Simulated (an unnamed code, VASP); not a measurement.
## One calculation of InSe, two programs

```
In Se
1.0
     0.00000    2.53680    2.53680
     2.53680    0.00000    2.53680
     2.53680    2.53680    0.00000
In Se
1 1
Direct
  0.00000 0.00000 0.00000
  0.50000 0.50000 0.50000
```

Alike in both runs: task relaxation of cell and atoms; functional PBEsol; k mesh 6 × 6 × 6; occupations gaussian, width 0.1 eV; no spin polarisation.

|  | VASP | unnamed code |
| --- | --- | --- |
| version | VASP 6.6.1 | unnamed code |
| potentials or method | VASP PAW PBE potentials, release 64 (In_d, Se), cutoff 500 eV | scalar-relativistic, plane waves, PAW |
| valence electrons in the cell | 19 | 29 |

|  | VASP | unnamed code | unnamed code less VASP |
| --- | --- | --- | --- |
| gap on the k mesh at the Fermi level, each at its own relaxed structure (eV) | none | none | - |
| relaxed volume (Å³/atom) | 24.60 | 24.60 | +0.002 |
| relaxed cell length with the largest relative difference (Å) | 4.113 | 4.113 | +0.0001 |

VASP's potentials were made for PBE, not for PBEsol. A gap of «none» marks a metal or a gap that the smearing closes. VASP's potentials hold 19 valence electrons a cell and the unnamed code's 29, so a difference there can come from the potentials and not from the codes.

Noted on VASP's run: the volume moved by over 15 %.

How long it took:

- unnamed code: 13 s of wall time on 1 thread of an Arm Neoverse N1, started by `dft run input.yaml --threads 1 --pin off --max-ram 2560MiB --backend cpu --events-out ev --progress --plain --runs-dir out`.

Each run was timed once on a shared host, so it is rough. The unnamed code's time covers its whole relaxation, of 8 steps. The unnamed code was a development build.
